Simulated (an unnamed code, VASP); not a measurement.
GaN: VASP beside the unnamed code

```
Ga N
1.0
    -3.21843    0.00000    0.00000
    -1.60921   -2.78724    0.00000
    -0.40214   -0.23218   10.48606
Ga N
4 4
Direct
  0.32035 0.32035 0.15582
  0.27870 0.27870 0.65582
  0.59121 0.59121 0.90582
  0.63286 0.63286 0.40582
  0.26301 0.26301 0.84418
  0.30466 0.30466 0.34418
  0.65882 0.65882 0.09418
  0.61717 0.61717 0.59418
```

Alike in both runs: task single point; functional PBE; k mesh 10 × 10 × 3; occupations gaussian, width 0.05 eV; no spin polarisation.

|  | VASP | unnamed code |
| --- | --- | --- |
| version | VASP 6.6.1 | unnamed code |
| potentials or method | VASP PAW PBE potentials, release 64 (Ga_d, N), cutoff 520 eV | scalar-relativistic, plane waves, PAW |
| valence electrons in the cell | 72 | 72 |

```tsv
	VASP	unnamed code	unnamed code less VASP
gap on the k mesh at the Fermi level (eV)	1.57	1.56	-0.004
least direct gap on the mesh (eV)	1.57	1.56	-0.004
pressure (GPa)	-0.3	-0.4	-0.07
traceless stress, the component that is largest in VASP (GPa)	2.89	2.89	0.000
rms of the force components (eV/Å)	0.196	0.197	+0.0011
```

Atom by atom the forces differ by 0.002 eV/Å (rms over components). The functional is the same, so the differences come from potentials, cutoffs and numerics.

Cost of the runs:

|  | VASP | unnamed code |
| --- | --- | --- |
| wall time | not given | 15 s |
| run on | 1 core | 2 threads |
| processor | Intel Xeon Platinum 8488C (Sapphire Rapids) | Arm Neoverse V1 |
| launch command | `mpirun -np 1 vasp_std > vasp.out` | `dft run input.yaml --threads 2 --pin off --max-ram 5120MiB --backend cpu --events-out ev --progress --plain --runs-dir out` |

Each time is that of a single run on a shared host, so it is rough. A time includes anything else that the run computed. The unnamed code was a development build. These times show the scale of the cost.
